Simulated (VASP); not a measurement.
Input of a VASP 6.6.1 run:

The input INCAR:

```
PREC     = Accurate       # precision mode
ENCUT    = 1010           # plane-wave cutoff, eV
EDIFF    = 1E-6           # SCF threshold, eV
ISMEAR   = -1             # smearing method
SIGMA    = 0.02           # smearing width, eV
LREAL    = False          # projectors in reciprocal space
LASPH    = True           # aspherical terms in the spheres
NELM     = 120            # most SCF steps
ALGO     = Normal         # electronic algorithm
ISIF     = 2              # what is computed and relaxed
LWAVE    = False          # write WAVECAR
LCHARG   = False          # write CHGCAR
GGA      = PE             # functional
IVDW     = 12             # dispersion correction
NBANDS   = 36             # bands
GGA_COMPAT= False
```

The input KPOINTS:

```
Automatic mesh
0
Gamma
  1 1 1
```

The input POSCAR:

```
HF
1.0
    5.8867650000      0.0000000000      0.0000000000
    0.0000000000      5.8867650000      0.0000000000
    0.0000000000      0.0000000000      5.8867650000
F H
6 6
Direct
    0.3503112490      0.3928133703      0.8182762519
    0.8737566388      0.7980784013      0.6028778115
    0.6889182768      0.3591106491      1.0114893324
    0.6778765587      0.6619764845      0.2792195714
    0.3731930865      0.1901723612      0.3270387046
    0.2966654861      0.7676032592      0.6898525761
    0.2757541706      0.5392435404      0.7863402055
    0.8097316608      0.7252200487      0.4680499391
    0.5404326485      0.3887194410      0.9227818675
    0.6701983178      0.5190796643      0.1795892990
    0.4962657759      0.1511356407      0.2231276431
    0.1613449832      0.8203656847      0.6342702656
```

Potentials or basis: VASP PAW PBE potentials, release 64 (F_h, H_h).

Command:

```sh
$ cat potpaw_PBE.64/F_h/POTCAR potpaw_PBE.64/H_h/POTCAR > POTCAR
$ mpirun -np 1 vasp_gam > vasp.out
```

(1) What does it give for the pressure?

(2) Estimate the largest force.

(3) Predict the dispersion energy per atom.

## Answers

(1) 0.6 GPa.

(2) 2.520 eV/Å.

(3) -0.018 eV.

Caveat: the k points lie up to 1.07 Å⁻¹ apart, too coarse for converged energies, forces and pressures.

The PBE+D3(BJ) single point behind this (12 atoms in its input) needed 48 s (wall time) on one MPI rank of AMD EPYC 7R43 (Zen 3). The host was shared with other jobs.
